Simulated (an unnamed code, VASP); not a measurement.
**Na2Nb2O: VASP beside the unnamed code**

```
Na Nb O
1.0
     2.99879    0.00000    0.00000
     0.00000    2.99879    0.00000
     0.00000    0.00000   10.64490
Na Nb O
2 2 1
Direct
  0.00000 0.00000 0.00000
  0.50000 0.50000 0.50000
  0.50000 0.50000 0.80609
  0.50000 0.50000 0.19391
  0.50000 0.50000 0.00000
```

Alike in both runs: functional PBE; k mesh 12 × 12 × 4; occupations gaussian, width 0.1 eV; no spin polarisation.

The unnamed code relaxed the structure, and its values are those at the end. VASP's run is a single point on that final structure, the one shown.

|  | VASP | unnamed code |
| --- | --- | --- |
| version | VASP 6.6.1 | unnamed code |
| potentials or method | VASP PAW PBE potentials, release 64 (Na_pv, Nb_sv, O) | scalar-relativistic, plane waves, PAW |
| plane-wave cutoff (eV) | 520 | 420 |
| valence electrons in the cell | 46 | 50 |

|  | VASP | unnamed code | unnamed code less VASP |
| --- | --- | --- | --- |
| gap on the k mesh at the Fermi level (eV) | none | none | - |
| pressure (GPa) | 0.0 | 0.0 | -0.03 |
| rms of the force components (eV/Å) | 0.005 | 0.001 | -0.0041 |

A gap of «none» marks a metal or a gap that the smearing closes. With one functional, cell and mesh, what is left measures potentials, basis and numerics. VASP's potentials hold 46 valence electrons a cell and the unnamed code's 50, so a difference there can come from the potentials and not from the codes.

Run times:

|  | VASP | unnamed code |
| --- | --- | --- |
| wall time | not given | 133 s |
| run on | 1 core | 1 thread |
| processor | Intel Xeon Platinum 8375C (Ice Lake) | Intel Xeon at 2.5 GHz (Skylake/Cascade Lake) |
| launch command | `mpirun -np 1 vasp_std > vasp.out` | `dft run input.yaml --threads 1 --pin off --max-ram 2560MiB --backend cpu --events-out ev --progress --plain --runs-dir out` |

Each time is that of a single run on a shared host, so it is rough. The unnamed code's time covers its whole relaxation, of 5 steps. The unnamed code was a development build.
